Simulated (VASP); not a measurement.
Ti3Si, 4 atoms in the cell. The cell holds a slab with vacuum, 4 atoms: a = 2.908 Å, b = 2.908 Å, c = 19.306 Å, α = 90.00°, β = 90.00°, γ = 90.00°. 

```yaml
Program: VASP 6.6.1
Task: single point
Functional: PBE
Potentials_or_basis: VASP PAW PBE potentials, release 64 (Ti_sv, Si)
Cutoff: 400 eV
k_mesh: 9 × 9 × 1
Occupations: gaussian, width 0.1 eV
Spin: no spin polarisation
Dipole_correction: yes
Further_INCAR_settings: ALGO = Normal; EDIFF = 1e-06; NBANDS = 28; NELMDL = -8
```

Potentials or basis: VASP PAW PBE potentials, release 64 (Ti_sv, Si).

Launch:

```sh
$ cat potpaw_PBE.64/Ti_sv/POTCAR potpaw_PBE.64/Si/POTCAR > POTCAR
$ mpirun -np 1 vasp_std > vasp.out
```

Hardware: 1 thread of Intel(R) Xeon(R) Processor (Emerald Rapids) (shared host).

Problem. Estimate the wall time of this run.

Solution. Wall time 86 s on 1 thread of Intel(R) Xeon(R) Processor (Emerald Rapids), with other jobs on the host, peak memory 0.25 GiB. Counts: scf iterations 31, k points 25.
